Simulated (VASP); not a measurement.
# GaN in VASP: single point with HSE06

Aim: the single point of GaN with HSE06.

All numbers are computed with VASP 6.6.1; they aren't measurements. Logs are shortened: lines on timing, memory, paths and dates and some standing lists are left out, and cuts for length are marked.

### 1 The cell of the first run

The cell holds a slab with vacuum, 2 atoms: a = 3.259 Å, b = 3.259 Å, c = 21.320 Å, α = 90.00°, β = 90.00°, γ = 120.00°.

### 2 Single point, HSE06

Contents of POSCAR:

```
GaN
1.0
    3.2593666036      0.0000000000      0.0000000000
   -1.6296833018      2.8226942789      0.0000000000
    0.0000000000      0.0000000000     21.3200000000
Ga N
1 1
Direct
    0.3333333333      0.6666666667      0.6400694094
    0.0000000000      0.0000000000      0.6422980331
```

Contents of INCAR.step1:

```
SYSTEM = GaN
PREC = Accurate ; ENCUT = 520
EDIFF = 1E-5 ; ISMEAR = 0
SIGMA = 0.04 ; LREAL = .FALSE.
LASPH = .TRUE. ; NELM = 120
ALGO = Normal ; ISIF = 2
LWAVE = .TRUE. ; LCHARG = .FALSE.
LDIPOL = .TRUE. ; IDIPOL = 3
DIPOL = 0.5 0.5 0.641 ; NBANDS = 16
GGA = PE ; GGA_COMPAT = .FALSE.
NELMDL = -8
```

Contents of INCAR.step2:

```
SYSTEM = GaN
PREC = Accurate ; ENCUT = 520
EDIFF = 1E-6 ; ISMEAR = 0
SIGMA = 0.04 ; LREAL = .FALSE.
LASPH = .TRUE. ; NELM = 120
ALGO = Normal ; ISIF = 2
LWAVE = .FALSE. ; LCHARG = .FALSE.
LDIPOL = .TRUE. ; IDIPOL = 3
DIPOL = 0.5 0.5 0.641 ; GGA = PE
LHFCALC = .TRUE. ; HFSCREEN = 0.2079
PRECFOCK = Normal ; NBANDS = 16
ISTART = 1 ; GGA_COMPAT = .FALSE.
```

Contents of KPOINTS:

```
Automatic mesh
0
G
  6 6 1
  0 0 0
```

Potentials or basis: VASP PAW PBE potentials, release 64 (Ga_d, N).

On the command line:

```bash
cat potpaw_PBE.64/Ga_d/POTCAR potpaw_PBE.64/N/POTCAR > POTCAR
cp INCAR.step1 INCAR
mpirun -np 1 vasp_std > vasp.out
cp INCAR.step2 INCAR
mpirun -np 1 vasp_std > vasp.out
```

OUTCAR:

```text
SYSTEM = GaN
   PREC = Accurate
   ENCUT = 520
   EDIFF = 1E-6
   ISMEAR = 0
   LREAL = .FALSE.
   LASPH = .TRUE.
   NELM = 120
   ISIF = 2
   GGA = PE
   LHFCALC = .TRUE.
   HFSCREEN = 0.2079
   PRECFOCK = Normal
   ISTART = 1

 ion  position               nearest neighbor table
   1  0.333  0.667  0.640-   2 1.88   2 1.88   2 1.88
   2  0.000  0.000  0.642-   1 1.88   1 1.88   1 1.88

  LATTYP: Found a hexagonal cell.
 ALAT       =     3.2593666036
 C/A-ratio  =     6.5411482024

  Lattice vectors:

 A1 = (   3.2593666036,   0.0000000000,   0.0000000000)
 A2 = (  -1.6296833018,   2.8226942789,   0.0000000000)
 A3 = (   0.0000000000,   0.0000000000,  21.3200000000)

Analysis of symmetry for initial positions (statically):
=====================================================================
 Subroutine PRICEL returns:
 Original cell was already a primitive cell.

 Routine SETGRP: Setting up the symmetry group for a
 hexagonal supercell.

 Subroutine GETGRP returns: Found  6 space group operations
 (whereof  6 operations were pure point group operations)
 out of a pool of 24 trial point group operations.

The static configuration has the point symmetry C_3v.

Analysis of symmetry for dynamics (positions and initial velocities):
=====================================================================
 Subroutine PRICEL returns:
 Original cell was already a primitive cell.

 Routine SETGRP: Setting up the symmetry group for a
 hexagonal supercell.

 Subroutine GETGRP returns: Found  6 space group operations
 (whereof  6 operations were pure point group operations)
 out of a pool of 24 trial point group operations.

The dynamic configuration has the point symmetry C_3v.

 Subroutine INISYM returns: Found  6 space group operations
 (whereof  6 operations are pure point group operations),
 and found     1 'primitive' translations

----------------------------------------------------------------------------------------

                                     Primitive cell

  volume of cell :     196.1482

[... 76 lines left out ...]
   ISIF   =      2    stress and relaxation
   ISYM   =      3    0-nonsym 1-usesym 2-fastsym
   POTIM  = 0.5000    time-step for ionic-motion
   TEBEG  =    0.0;   TEEND  =   0.0 temperature during run
   PSTRESS=    0.0 pullay stress
   NELECT =      18.0000    total number of electrons
   NUPDOWN=      -1.0000    fix difference up-down
   EMIN   =  10.00;   EMAX   =-10.00  energy-range for DOS
   EFERMI =   0.00;   METHOD = LEGACY
   ISMEAR =     0;   SIGMA  =   0.04  broadening in eV -4-tet -1-fermi 0-gaus
   EFERMI_NEDOS =   21; number of points for ismear=-14 and -15
   IALGO  =     38    algorithm
   IMIX   =      1    mixing-type and parameters
     AMIX     =   0.40;   BMIX     =  1.00
     AMIX_MAG =   1.60;   BMIX_MAG =  1.00
  volume/ion in A,a.u.               =      98.07       661.84
  Fermi-wavevector in a.u.,A,eV,Ry     =   0.738421  1.395414  7.418796  0.545266
  Thomas-Fermi vector in A             =   1.832340
   LORBIT       =      0    0 simple, 1 ext, 2 COOP (PROOUT), +10 PAW based schemes
   GGA     = PE    functional components
   LHFCALC =     T    Hartree Fock is set to
   PRECFOCK=normal    Normal, Fast or Accurate (Low or Medium for compatibility)
   ENCUT4O =  -1.0   cutoff for four orbital integrals eV
   NKREDX  =     1    reduce k-point grid by
   NKREDY  =     1    reduce k-point grid by
   NKREDZ  =     1    reduce k-point grid by
   AEXX    =    0.2500 exact exchange contribution
   HFSCREEN=    0.2079 screening length (either q_TF or 0.3 A-1)
   HFSCREENC=   0.2079 screening length for correlation (either q_TF or 0.3 A-1)
   ENCUTFOCK=  -1.0 apply spherical cutoff to Coloumb kernel
   IVDW    =     0    specifies the selected vdW correction
   LEPSILON=     F    determine dielectric tensor
   LRPA    =     F    only Hartree local field effects (RPA)
 non-spin polarized calculation
 Gauss-broadening in eV      SIGMA  =   0.04
  energy-cutoff  :      520.00
  volume of cell :      196.15
 maximum number of plane-waves:      5358
  NGX = 20; NGY = 20; NGZ =126

 number of electron      18.0000002 magnetization

 dipolmoment           0.000000      0.000000      0.013834 electrons x Angstroem

 Free energy of the ion-electron system (eV)
  ---------------------------------------------------
  ext. energy  EPLUGINS =         0.00000000
  ---------------------------------------------------
  free energy    TOTEN  =       -13.88635202 eV

  energy without entropy =      -13.88635202  energy(sigma->0) =      -13.88635202

 E-fermi :  -4.6216     XC(G=0):  -1.9578

 val. band max:       -4.8740905114   @ k =   0.3333   0.3333   0.0000
 cond. band min:      -1.7275844756   @ k =   0.0000   0.0000   0.0000
 fundamental gap:      3.1465060358
 Fermi energy:        -4.6216011543

 k-point     1 :       0.0000    0.0000    0.0000
  band No.  band energies     occupation
      1     -21.6627      2.00000
      2     -20.3664      2.00000
      3     -20.3664      2.00000
      4     -20.2302      2.00000
      5     -20.2302      2.00000
      6     -19.1369      2.00000
[... 110 lines left out ...]
      3     -20.3112      2.00000
      4     -20.2728      2.00000
      5     -20.1274      2.00000
      6     -17.4099      2.00000
[... 8 lines left out ...]
     15       6.9209      0.00000
     16       6.9398      0.00000

------------------------ aborting loop because EDIFF is reached ----------------------------------------

 vacuum level on the upper side and lower side of the slab       (xc-potential included)        -0.168        -0.443

  FORCE on cell =-STRESS in cart. coord.  units (eV):
  Direction    XX          YY          ZZ          XY          YZ          ZX
  --------------------------------------------------------------------------------------
  -------------------------------------------------------------------------------------
  Total       -2.7338495     -2.7338495      0.0176945      0.0000000      0.0000000     -0.0000000
  in kB      -22.3306279    -22.3306279      0.1445321      0.0000000      0.0000000     -0.0000000
  external PRESSURE =     -14.8389079 kB  Pullay stress =       0.0000000 kB

 VOLUME and BASIS-vectors are now :
 -----------------------------------------------------------------------------
  energy-cutoff  :      520.00
  volume of cell :      196.15
      direct lattice vectors                 reciprocal lattice vectors
     3.259366604  0.000000000  0.000000000     0.306808077  0.177135726  0.000000000
    -1.629683302  2.822694279  0.000000000     0.000000000  0.354271452  0.000000000
     0.000000000  0.000000000 21.320000000     0.000000000  0.000000000  0.046904315

 POSITION                                       TOTAL-FORCE (eV/Angst)
 -----------------------------------------------------------------------------------
     -0.00000      1.88180     13.64628        -0.000000      0.000000      0.244981
      0.00000      0.00000     13.69379         0.000000     -0.000000     -0.244981
 -----------------------------------------------------------------------------------
    total drift:                               -0.000000      0.000000      0.001137

  FREE ENERGIE OF THE ION-ELECTRON SYSTEM (eV)
  ---------------------------------------------------
  free  energy   TOTEN  =       -13.8863520228 eV

  energy  without entropy=      -13.8863520228  energy(sigma->0) =      -13.88635202

 vacuum level on the upper side and lower side of the slab         1.024         0.740
```

OSZICAR.step1:

```text
N       E                     dE             d eps       ncg     rms          rms(c)
DAV:   1     0.118461986595E+03    0.11846E+03   -0.77315E+03   232   0.924E+02
DAV:   2     0.516502498992E+01   -0.11330E+03   -0.10383E+03   288   0.219E+02
DAV:   3    -0.133755545495E+02   -0.18541E+02   -0.18278E+02   256   0.867E+01
[... 15 lines left out ...]
DAV:  19    -0.114224893197E+02   -0.41876E-03   -0.82463E-05   248   0.755E-02    0.163E-02
DAV:  20    -0.114225980802E+02   -0.10876E-03   -0.13976E-05   224   0.244E-02    0.599E-03
DAV:  21    -0.114227020215E+02   -0.10394E-03   -0.17135E-05   248   0.215E-02    0.644E-03
DAV:  22    -0.114227150318E+02   -0.13010E-04   -0.16915E-06   192   0.137E-02    0.379E-03
DAV:  23    -0.114227226042E+02   -0.75724E-05   -0.55848E-07   208   0.557E-03
   1 F= -.11422723E+02 E0= -.11422723E+02  d E =-.729109E-14
```

It took 21 min on 1 thread of Oxide Virtual Turin-like, shared host; peak memory 0.41 GiB.

What came out:

```yaml
Free_energy: -13.8864 eV
Largest_force: 0.245 eV/Å
Band_gap_on_the_k_mesh: 3.15 eV (least direct gap 3.48 eV)
```

Forces in eV/Å, atoms in the order of the input:
```
Ga   0.000  0.000  0.245
N    0.000  0.000 -0.245
```

Caveat: the PAW data sets were made with another functional, which shifts forces and pressure a little.
